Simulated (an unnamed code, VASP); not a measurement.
**One calculation of GaN, two programs**

INCAR

```
SYSTEM = GaN
PREC = Accurate ; ENCUT = 520
EDIFF = 1E-7 ; ISMEAR = -1
SIGMA = 0.02 ; LREAL = .FALSE.
LASPH = .TRUE. ; NELM = 100
ALGO = Normal ; ISIF = 2
LWAVE = .FALSE. ; LCHARG = .FALSE.
LDIPOL = .TRUE. ; IDIPOL = 3
DIPOL = 0.5 0.5 0.500 ; GGA = PE
IBRION = 2 ; NSW = 32
EDIFFG = -0.01
```

Contents of KPOINTS:

```
Automatic mesh
0
G
  8 6 1
  0 0 0
```

POSCAR

```
GaN
1.0
    3.2162655414      0.0000000000      0.0000000000
    0.0000000000      4.5484863488      0.0000000000
    0.0000000000      0.0000000000     17.6081000000
Ga N
2 2
Direct
    0.0000000000      0.8412114611      0.4770803343
    0.5000000000      0.3412131467      0.5229194796
    0.5000000000      0.6587794610      0.4552157249
    0.0000000000      0.1587959312      0.5447844611
```

Input for the unnamed code:

```yaml
crystal:
  lattice:
    - [3.2162655414, 0.0, 0.0]
    - [0.0, 4.5484863488, 0.0]
    - [0.0, 0.0, 17.6081]
  atoms:
    - { symbol: Ga, position: [0.0, 0.8412114611, 0.4770803343] }
    - { symbol: "N", position: [0.5, 0.658779461, 0.4552157249] }
    - { symbol: Ga, position: [0.5, 0.3412131467, 0.5229194796] }
    - { symbol: "N", position: [0.0, 0.1587959312, 0.5447844611] }
kpoints:
  mp_grid: { grid: [8, 6, 1] }
scf:
  occupations: { method: fermi_dirac, width: 0.02 }
hamiltonian:
  xc: pbe
  pseudopotentials: { kind: all_electron, lapw: { basis_error: 0.001 } }
output:
  forces: true
  stress: true
  eigenvalues: true
relax:
  f_tol: 0.01
  max_steps: 12
efield:
  axis: 3
  amplitude: 0
  dipole_correction: true
```

Alike in both runs: task relaxation of the atoms; functional PBE; k mesh 8 × 6 × 1; occupations fermi-dirac, width 0.02 eV; no spin polarisation.

|  | VASP | unnamed code |
| --- | --- | --- |
| version | VASP 6.6.1 | unnamed code |
| potentials or method | VASP PAW PBE potentials, release 64 (Ga_d, N), cutoff 520 eV | all-electron LAPW, scalar-relativistic |

|  | VASP | unnamed code | unnamed code less VASP |
| --- | --- | --- | --- |
| gap on the k mesh at the Fermi level, each at its own relaxed structure (eV) | 2.19 | 2.20 | +0.012 |

The unnamed code ran all-electron here, and VASP with PAW potentials.

Run times:

|  | unnamed code | VASP |
| --- | --- | --- |
| wall time | 276 s | not given |
| run on | 1 thread | 1 core |
| processor | Intel Xeon Platinum 8259CL (Skylake/Cascade Lake) | virtual AMD Turin |
| launch command | `dft run input.yaml --threads 1 --pin off --max-ram 3584MiB --backend cpu --events-out ev --progress --plain --runs-dir out` | `mpirun -np 1 vasp_std > vasp.out` |

Each run was timed once on a host shared with other jobs, which can slow it. The unnamed code's time covers its whole relaxation, of 2 steps. The unnamed code was a development build.
